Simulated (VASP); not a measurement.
# TiAl3 (I4/mmm) in VASP: a series of runs

The runs below take TiAl3 through single point, with PBEsol.

Program: VASP 6.6.1. These are calculated values, not measurements. Logs are shortened: lines on timing, memory, paths and dates and some standing lists are left out, and cuts for length are marked.

**1. The cell of the first run**

It takes space group I4/mmm (No. 139, tetragonal). Conventional cell: a = 3.816 Å, b = 3.816 Å, c = 8.811 Å, α = 90.00°, β = 90.00°, γ = 90.00°. Within 3.6 Å of Ti (site symmetry 4/mmm) lie 12 Al at 2.70 to 2.91 Å. Within 3.6 Å of Al (site symmetry 4/mmm) lie 4 Ti at 2.70 Å and 8 Al at 2.91 Å. Al (site symmetry -4m2) has 8 Al at 2.70 to 2.91 Å and 4 Ti at 2.91 Å within 3.6 Å.

**2. Single point, PBEsol (strain along c alone, the other axes held: +3.0 %)**

Input file INCAR:

```
SYSTEM = TiAl3
ALGO     = Fast           ! electronic algorithm
EDIFF    = 1E-7           ! SCF threshold, eV
ENCUT    = 520            ! plane-wave cutoff, eV
GGA      = PS             ! functional
ISIF     = 2              ! what is computed and relaxed
ISMEAR   = 0              ! smearing method
LASPH    = .True.         ! aspherical terms in the spheres
LCHARG   = .True.         ! write CHGCAR
LELF     = .True.         ! ELF
LREAL    = .False.        ! projectors in reciprocal space
LVHAR    = .True.       
LWAVE    = .False.        ! write WAVECAR
NBANDS   = 31             ! bands
NELM     = 80             ! most SCF steps
PREC     = Accurate       ! precision mode
SIGMA    = 0.1            ! smearing width, eV
```

Input file KPOINTS:

```
k-points
0
Gamma
  10 10 4
  0 0 0
```

Input file POSCAR:

```
TiAl3
1.0
    3.8155481467      0.0000000000      0.0000000000
    0.0000000000      3.8155481467      0.0000000000
    0.0000000000      0.0000000000      8.8106134231
Ti Al
2 6
Direct
    0.0000000000      0.0000000000      0.0000000000
    0.5000000000      0.5000000000      0.5000000000
    0.5000000000      0.5000000000      0.0000000000
    0.0000000000      0.5000000000      0.2500000000
    0.5000000000      0.0000000000      0.2500000000
    0.0000000000      0.0000000000      0.5000000000
    0.5000000000      0.0000000000      0.7500000000
    0.0000000000      0.5000000000      0.7500000000
```

Potentials or basis: VASP PAW PBE potentials, release 64 (Ti_sv, Al).

Run with:

```
$ cat potpaw_PBE.64/Ti_sv/POTCAR potpaw_PBE.64/Al/POTCAR > POTCAR
$ mpirun -np 1 vasp_std > vasp.out
```

OUTCAR:

```text
SYSTEM = TiAl3
   EDIFF = 1E-7
   ENCUT = 520
   GGA = PS
   ISIF = 2
   ISMEAR = 0
   LASPH = .True.
   LREAL = .False.
   NELM = 80
   PREC = Accurate

 ion  position               nearest neighbor table
   1  0.000  0.000  0.000-   3 2.70   3 2.70   3 2.70   3 2.70   8 2.91   4 2.91   4 2.91   8 2.91
                             5 2.91   5 2.91   7 2.91   7 2.91
   2  0.500  0.500  0.500-   6 2.70   6 2.70   6 2.70   6 2.70   8 2.91   5 2.91   5 2.91   7 2.91
                             4 2.91   4 2.91   8 2.91   7 2.91
   3  0.500  0.500  0.000-   1 2.70   1 2.70   1 2.70   1 2.70   8 2.91   4 2.91   5 2.91   7 2.91
                             5 2.91   4 2.91   8 2.91   7 2.91
   4  0.000  0.500  0.250-   5 2.70   5 2.70   5 2.70   5 2.70   6 2.91   1 2.91   2 2.91   6 2.91
                             2 2.91   3 2.91   3 2.91   1 2.91
   5  0.500  0.000  0.250-   4 2.70   4 2.70   4 2.70   4 2.70   6 2.91   2 2.91   3 2.91   2 2.91
                             1 2.91   3 2.91   6 2.91   1 2.91
   6  0.000  0.000  0.500-   2 2.70   2 2.70   2 2.70   2 2.70   8 2.91   4 2.91   4 2.91   8 2.91
                             5 2.91   5 2.91   7 2.91   7 2.91
   7  0.500  0.000  0.750-   8 2.70   8 2.70   8 2.70   8 2.70   1 2.91   2 2.91   3 2.91   2 2.91
                             1 2.91   6 2.91   3 2.91   6 2.91
   8  0.000  0.500  0.750-   7 2.70   7 2.70   7 2.70   7 2.70   1 2.91   1 2.91   6 2.91   2 2.91
                             2 2.91   3 2.91   3 2.91   6 2.91

  LATTYP: Found a simple tetragonal cell.
 ALAT       =     3.8155481467
 C/A-ratio  =     2.3091343850

  Lattice vectors:

 A1 = (   3.8155481467,   0.0000000000,   0.0000000000)
 A2 = (   0.0000000000,   3.8155481467,   0.0000000000)
 A3 = (   0.0000000000,   0.0000000000,   8.8106134231)

Analysis of symmetry for initial positions (statically):
=====================================================================
 Subroutine PRICEL returns following result:

  LATTYP: Found a body centered tetragonal cell.
 ALAT       =     3.8155481467
 C/A-ratio  =     2.3091343850

  Lattice vectors:

 A1 = (   1.9077740733,  -1.9077740733,  -4.4053067115)
 A2 = (  -1.9077740733,   1.9077740734,  -4.4053067115)
 A3 = (   1.9077740733,   1.9077740733,   4.4053067115)

   2 primitive cells build up your supercell.

 Routine SETGRP: Setting up the symmetry group for a
 simple tetragonal supercell.

 Subroutine GETGRP returns: Found 16 space group operations
 (whereof 16 operations were pure point group operations)
 out of a pool of 16 trial point group operations.

The static configuration has the point symmetry D_4h.

Analysis of symmetry for dynamics (positions and initial velocities):
=====================================================================
 Subroutine PRICEL returns following result:

  LATTYP: Found a body centered tetragonal cell.
 ALAT       =     3.8155481467
 C/A-ratio  =     2.3091343850

  Lattice vectors:

 A1 = (   1.9077740733,  -1.9077740733,  -4.4053067115)
 A2 = (  -1.9077740733,   1.9077740734,  -4.4053067115)
 A3 = (   1.9077740733,   1.9077740733,   4.4053067115)

   2 primitive cells build up your supercell.

 Routine SETGRP: Setting up the symmetry group for a
 simple tetragonal supercell.

 Subroutine GETGRP returns: Found 16 space group operations
 (whereof 16 operations were pure point group operations)
 out of a pool of 16 trial point group operations.

The dynamic configuration has the point symmetry D_4h.

 Subroutine INISYM returns: Found 16 space group operations
 (whereof 16 operations are pure point group operations),
 and found     2 'primitive' translations

----------------------------------------------------------------------------------------

                                     Primitive cell

  volume of cell :      64.1343

  direct lattice vectors                    reciprocal lattice vectors
     1.907774073 -1.907774073 -4.405306712     0.262085541  0.000000000 -0.113499475
    -1.907774073  1.907774073 -4.405306712     0.000000000  0.262085541 -0.113499475
     1.907774073  1.907774073  4.405306712     0.262085541  0.262085541  0.000000000

  length of vectors
     5.165842724  5.165842724  5.165842724     0.285606305  0.285606305  0.370644926

  position of ions in fractional coordinates (direct lattice)
     0.000000000  0.000000000  0.000000000
     0.500000000  0.500000000  0.000000000
     0.750000000  0.250000000  0.500000000
     0.250000000  0.750000000  0.500000000

  ion indices of the primitive-cell ions
   primitive index   ion index
                 1           1
                 2           6
                 3           4
                 4           5

----------------------------------------------------------------------------------------

 KPOINTS: k-points

Automatic generation of k-mesh.
 Grid dimensions read from file:
 generate k-points for:   10   10    4

 Generating k-lattice:

  Cartesian coordinates                     Fractional coordinates (reciprocal lattice)
     0.026208554  0.000000000  0.000000000     0.100000000  0.000000000  0.000000000
     0.000000000  0.026208554  0.000000000     0.000000000  0.100000000  0.000000000
     0.000000000  0.000000000  0.028374869     0.000000000  0.000000000  0.250000000

  Length of vectors
     0.026208554  0.026208554  0.028374869

  Shift w.r.t. Gamma in fractional coordinates (k-lattice)
     0.000000000  0.000000000  0.000000000

 Subroutine IBZKPT returns following result:
 ===========================================

 Found     63 irreducible k-points:

 Following reciprocal coordinates:
            Coordinates               Weight
  0.000000  0.000000  0.000000      1.000000
  0.100000  0.000000  0.000000      4.000000
  0.200000  0.000000  0.000000      4.000000
  0.300000  0.000000  0.000000      4.000000
  0.400000  0.000000  0.000000      4.000000
  0.500000  0.000000  0.000000      2.000000
[... 16 lines left out ...]
  0.100000  0.000000  0.250000      8.000000
  0.200000  0.000000  0.250000      8.000000
 [... further k-points ...]
   k-points           NKPTS =     63   k-points in BZ     NKDIM =     63   number of bands    NBANDS=     31
   number of dos      NEDOS =    301   number of ions     NIONS =      8
   total plane-waves  NPLWV =  54880
   dimension x,y,z NGX =    28 NGY =   28 NGZ =   70
   dimension x,y,z NGXF=    56 NGYF=   56 NGZF=  140
   ions per type =               2   6
   NGX,Y,Z   is equivalent  to a cutoff of  12.20, 12.20, 13.21 a.u.
   NGXF,Y,Z  is equivalent  to a cutoff of  24.40, 24.40, 26.42 a.u.
 SYSTEM =  TiAl3
   PREC   = accura    normal or accurate (medium, high low for compatibility)
   ISTART =      0    job   : 0-new  1-cont  2-samecut
   ICHARG =      2    charge: 1-file 2-atom 10-const
   ISPIN  =      1    spin polarized calculation?
   LNONCOLLINEAR =      F non collinear calculations
   LSORBIT =      F    spin-orbit coupling
   LASPH  =      T    aspherical Exc in radial PAW
   ENCUT  =  520.0 eV  38.22 Ry    6.18 a.u.   7.09  7.09 16.38*2*pi/ulx,y,z
   NELM   =     80;   NELMIN=  2; NELMDL= -5     # of ELM steps
   EDIFF  = 0.1E-06   stopping-criterion for ELM
   LREAL  =      F    real-space projection
   EDIFFG = 0.1E-05   stopping-criterion for IOM
   NSW    =      0    number of steps for IOM
   IBRION =     -1    ionic relax: 0-MD 1-quasi-New 2-CG
   NFREE  =      0    steps in history (QN), initial steepest desc. (CG)
   ISIF   =      2    stress and relaxation
   ISYM   =      2    0-nonsym 1-usesym 2-fastsym
   POTIM  = 0.5000    time-step for ionic-motion
   TEBEG  =    0.0;   TEEND  =   0.0 temperature during run
   PSTRESS=    0.0 pullay stress
   NELECT =      42.0000    total number of electrons
   NUPDOWN=      -1.0000    fix difference up-down
   EMIN   =  10.00;   EMAX   =-10.00  energy-range for DOS
   EFERMI =   0.00;   METHOD = LEGACY
   ISMEAR =     0;   SIGMA  =   0.10  broadening in eV -4-tet -1-fermi 0-gaus
   EFERMI_NEDOS =   21; number of points for ismear=-14 and -15
   IALGO  =     68    algorithm
   IMIX   =      4    mixing-type and parameters
     AMIX     =   0.40;   BMIX     =  1.00
     AMIX_MAG =   1.60;   BMIX_MAG =  1.00
  volume/ion in A,a.u.               =      16.03       108.20
  Fermi-wavevector in a.u.,A,eV,Ry     =   1.128369  2.132309 17.323172  1.273217
  Thomas-Fermi vector in A             =   2.265059
   LORBIT       =      0    0 simple, 1 ext, 2 COOP (PROOUT), +10 PAW based schemes
   GGA     = PS    functional components
   LHFCALC =     F    Hartree Fock is set to
   AEXX    =    0.0000 exact exchange contribution
   IVDW    =     0    specifies the selected vdW correction
   LEPSILON=     F    determine dielectric tensor
   LRPA    =     F    only Hartree local field effects (RPA)
 non-spin polarized calculation
 RMM-DIIS sequential band-by-band and
 Gauss-broadening in eV      SIGMA  =   0.10
  energy-cutoff  :      520.00
  volume of cell :      128.27
 maximum number of plane-waves:      3482
   NGX = 15   NGY = 15   NGZ = 33

 number of electron      42.0000013 magnetization

 Free energy of the ion-electron system (eV)
  ---------------------------------------------------
  ext. energy  EPLUGINS =         0.00000000
  ---------------------------------------------------
  free energy    TOTEN  =       -44.39109549 eV

  energy without entropy =      -44.37452224  energy(sigma->0) =      -44.38280886

 E-fermi :   8.0380     XC(G=0): -10.7757

 val. band max:        8.0278898933   @ k =   0.4000   0.2000   0.2500
 cond. band min:       8.0434132846   @ k =   0.5000   0.1000   0.0000
 fundamental gap:      0.0155233913
 Fermi energy:         8.0380300950

 k-point     1 :       0.0000    0.0000    0.0000
  band No.  band energies     occupation
      1     -48.2380      2.00000
      2     -48.2379      2.00000
      3     -24.6463      2.00000
      4     -24.6463      2.00000
      5     -24.6461      2.00000
      6     -24.6461      2.00000
[... 23 lines left out ...]
     30      11.5407      0.00000
     31      11.6929      0.00000

 k-point     2 :       0.1000    0.0000    0.0000
  band No.  band energies     occupation
      1     -48.2379      2.00000
      2     -48.2378      2.00000
      3     -24.6490      2.00000
      4     -24.6488      2.00000
      5     -24.6461      2.00000
      6     -24.6459      2.00000
[... 740 lines left out ...]
 k-point    24 :       0.2000    0.0000    0.2500
  band No.  band energies     occupation
      1     -48.2375      2.00000
      2     -48.2375      2.00000
      3     -24.6561      2.00000
      4     -24.6560      2.00000
      5     -24.6456      2.00000
      6     -24.6454      2.00000
[... 23 lines left out ...]
     30      11.6554      0.00000
     31      12.1058      0.00000

 [... further k-points ...]
[... 5 lines left out ...]
  --------------------------------------------------------------------------------------
  -------------------------------------------------------------------------------------
  Total       -0.8823543     -0.8823543     -5.0517312      0.0000000      0.0000000     -0.0000000
  in kB      -11.0213186    -11.0213186    -63.1002082      0.0000000      0.0000000     -0.0000000
  external PRESSURE =     -28.3809484 kB  Pullay stress =       0.0000000 kB

 VOLUME and BASIS-vectors are now :
 -----------------------------------------------------------------------------
  energy-cutoff  :      520.00
  volume of cell :      128.27
      direct lattice vectors                 reciprocal lattice vectors
     3.815548147  0.000000000  0.000000000     0.262085541  0.000000000  0.000000000
     0.000000000  3.815548147  0.000000000     0.000000000  0.262085541  0.000000000
     0.000000000  0.000000000  8.810613423     0.000000000  0.000000000  0.113499475

 POSITION                                       TOTAL-FORCE (eV/Angst)
 -----------------------------------------------------------------------------------
      0.00000      0.00000      0.00000         0.000000      0.000000     -0.000000
      1.90777      1.90777      4.40531         0.000000      0.000000     -0.000000
      1.90777      1.90777      0.00000        -0.000000     -0.000000      0.000000
      0.00000      1.90777      2.20265        -0.000000      0.000000     -0.000000
      1.90777      0.00000      2.20265         0.000000     -0.000000     -0.000000
      0.00000      0.00000      4.40531         0.000000      0.000000     -0.000000
      1.90777      0.00000      6.60796         0.000000      0.000000     -0.000000
      0.00000      1.90777      6.60796         0.000000     -0.000000     -0.000000
 -----------------------------------------------------------------------------------
    total drift:                                0.000000      0.000000      0.000000

  FREE ENERGIE OF THE ION-ELECTRON SYSTEM (eV)
  ---------------------------------------------------
  free  energy   TOTEN  =       -44.3910954855 eV

  energy  without entropy=      -44.3745222409  energy(sigma->0) =      -44.38280886
```

It took 12 min on 1 thread of Intel Xeon Platinum 8259CL at 2.50GHz (Skylake/Cascade Lake), shared host; peak memory 0.36 GiB.

What came out:

- Free energy: -44.3911 eV
- Pressure: -2.8 GPa
- Band gap on the k mesh: zero (bands 21 and 22 overlap by 2.21 eV)

Caveat: the cell differs from its parent crystal (strain along c alone, the other axes held: +3.0 %); the stress differs along the axes, from -6 to -1 GPa; the PAW data sets were made with another functional, which shifts forces and pressure a little.

**3. Single point, PBEsol**

Input file INCAR:

```
ALGO = Fast ; EDIFF = 1E-6
ENCUT = 520 ; GGA = PS
ISIF = 2 ; ISMEAR = 0
LASPH = T ; LCHARG = T
LELF = T ; LREAL = F
LVHAR = T ; LWAVE = F
NBANDS = 18 ; NELM = 100
PREC = Accurate ; SIGMA = 0.1
```

Input file KPOINTS:

```
k-points
0
Gamma
  16 16 16
```

Input file POSCAR:

```
TiAl3
1.0
   -1.9077740734      1.9077740734      4.2769968073
    1.9077740734     -1.9077740734      4.2769968073
    1.9077740734      1.9077740734     -4.2769968073
Ti Al
1 3
Direct
    0.0000000000      0.0000000000      0.0000000000
    0.5000000000      0.5000000000      0.0000000000
    0.7500000000      0.2500000000      0.5000000000
    0.2500000000      0.7500000000      0.5000000000
```

Potentials or basis: VASP PAW PBE potentials, release 64 (Ti_sv, Al).

Run with:

```
$ cat potpaw_PBE.64/Ti_sv/POTCAR potpaw_PBE.64/Al/POTCAR > POTCAR
$ mpirun -np 1 vasp_std > vasp.out
```

Wall time 22 min (1 thread of Intel Xeon Platinum 8259CL at 2.50GHz (Skylake/Cascade Lake), shared host); peak memory 0.52 GiB.

The run converged. Its results:

```
Free energy            : -22.2324 eV
Pressure               : 0.1 GPa
Band gap on the k mesh : zero (an odd number of electrons rules out a gap without spin polarisation)
```

Levels at points of the mesh, in eV from the Fermi level:
| k point | band 7 | band 8 | band 9 | band 10 | band 11 | band 12 | band 13 | band 14 | band 15 | band 16 |
| --- | --- | --- | --- | --- | --- | --- | --- | --- | --- | --- |
| (0.00, 0.00, 0.00) | -2.64 | -1.44 | -1.23 | -1.23 | 0.84 | 1.77 | 1.77 | 2.23 | 2.51 | 3.85 |
| (0.50, 0.00, 0.00) | -3.64 | -2.95 | -1.06 | -0.27 | 0.51 | 1.82 | 2.11 | 2.74 | 3.18 | 4.54 |
| (0.50, 0.50, 0.00) | -4.39 | -3.78 | -2.71 | -2.22 | -1.00 | 1.78 | 1.96 | 2.70 | 2.86 | 3.24 |
| (0.50, 0.50, 0.50) | -2.02 | -0.91 | -0.91 | -0.25 | 0.70 | 0.70 | 0.96 | 3.07 | 4.82 | 6.15 |

Caveat: the PAW data sets were made with another functional, which shifts forces and pressure a little.

[end of part 1 of 2]
